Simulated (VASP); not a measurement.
A run of VASP 6.6.1:

The input POSCAR:

```
MgTlBr3
1.0
    5.4985437928      0.0000000000      0.0000000000
    0.0000000000      5.4985437928      0.0000000000
    0.0000000000      0.0000000000      5.1586331392
Tl Mg Br
1 1 3
Direct
    0.0000000000      0.0000000000      0.0000000000
    0.5000000000      0.5000000000      0.5000000000
    0.5000000000      0.5000000000      0.0000000000
    0.5000000000      0.0000000000      0.5000000000
    0.0000000000      0.5000000000      0.5000000000
```

Contents of INCAR.step1:

```
PREC = Accurate
ENCUT = 520
EDIFF = 1E-5
ISMEAR = 0
SIGMA = 0.01
LREAL = F
LASPH = T
NELM = 100
ALGO = Normal
ISIF = 2
LWAVE = T
LCHARG = F
NBANDS = 26
GGA = PE
KPAR = 4
```

The input INCAR.step2:

```
PREC = Accurate
ENCUT = 520
EDIFF = 1E-7
ISMEAR = 0
SIGMA = 0.01
LREAL = F
LASPH = T
NELM = 100
ALGO = Normal
ISIF = 2
LWAVE = F
LCHARG = F
GGA = PE
LHFCALC = T
HFSCREEN = 0.2079
PRECFOCK = Fast
NBANDS = 26
ISTART = 1
KPAR = 4
```

The input KPOINTS:

```
regular mesh
0
Gamma
  4 4 4
```

Potentials or basis: VASP PAW PBE potentials, release 64 (Tl_d, Mg, Br).

Command:

```console
$ cat potpaw_PBE.64/Tl_d/POTCAR potpaw_PBE.64/Mg/POTCAR potpaw_PBE.64/Br/POTCAR > POTCAR
$ cp INCAR.step1 INCAR
$ mpirun -np 4 vasp_std > vasp.out
$ cp INCAR.step2 INCAR
$ mpirun -np 4 vasp_std > vasp.out
```

Hardware: 4 MPI ranks on Intel(R) Xeon(R) Platinum 8259CL CPU @ 2.50GHz (Skylake/Cascade Lake), on a shared host.

**Question.** How long does it take, and how much memory?

**Answer.** It took 18 min on 4 MPI ranks on Intel(R) Xeon(R) Platinum 8259CL CPU @ 2.50GHz (Skylake/Cascade Lake), with other jobs on the host, peak memory 0.44 GiB a rank. Counts: k points 18.
